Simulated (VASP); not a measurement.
Crystal: BaO3.

```xyz
4
Lattice="3.4260 0.0000 0.0000 0.0000 3.4260 0.0000 0.0000 0.0000 5.2952" Properties=species:S:1:pos:R:3 pbc="T T T"
Ba    0.0000    0.0000    2.6476
O     1.7130    1.7130    0.0000
O     0.0000    0.0000    4.7841
O     0.0000    0.0000    0.5111
```

The cell was generated, and may not be a known phase.

Base run:

* Program: VASP 6.6.1
* Functional: PBE
* Potentials or basis: VASP PAW PBE potentials, release 64 (Ba_sv, O)
* Cutoff: 600 eV
* k mesh: 6 × 6 × 4
* Occupations: gaussian, width 0.1 eV
* Spin: no spin polarisation

Its results: pressure 52.7 GPa; largest force 27.921 eV/Å.

Task: The run is repeated on the same cell with these changes: spin from no spin polarisation to collinear spin, ferromagnetic start; further incar settings from ALGO = Normal; EDIFF = 1e-06; NBANDS = 22 to ALGO = Normal; EDIFF = 1e-06; NBANDS = 26. What comes out?

Result: Pressure 55.7 GPa; net moment 2.11 μB per cell; site moments Ba -0.01; O +0.72, +0.50 (each value once) μB; largest force 29.169 eV/Å.

Caveats: the standard files for N, O and F lose accuracy on very short bonds; forces of over 1 eV/Å act on the atoms, so gaps and moduli don't describe the material at rest; the stress differs along the axes, from 14 to 131 GPa (at least some runs); the stress differs along the axes, from 15 to 137 GPa (at least some runs).

Time and hardware: of two timed runs behind this (PBE single point; inputs of 4 atoms), the shorter took 46 s of wall time and the longer 2.2 min, on one MPI rank of virtual AMD Turin. Launch command: `mpirun -np 1 vasp_std > vasp.out`. The hosts were shared with other jobs, which can slow a run.
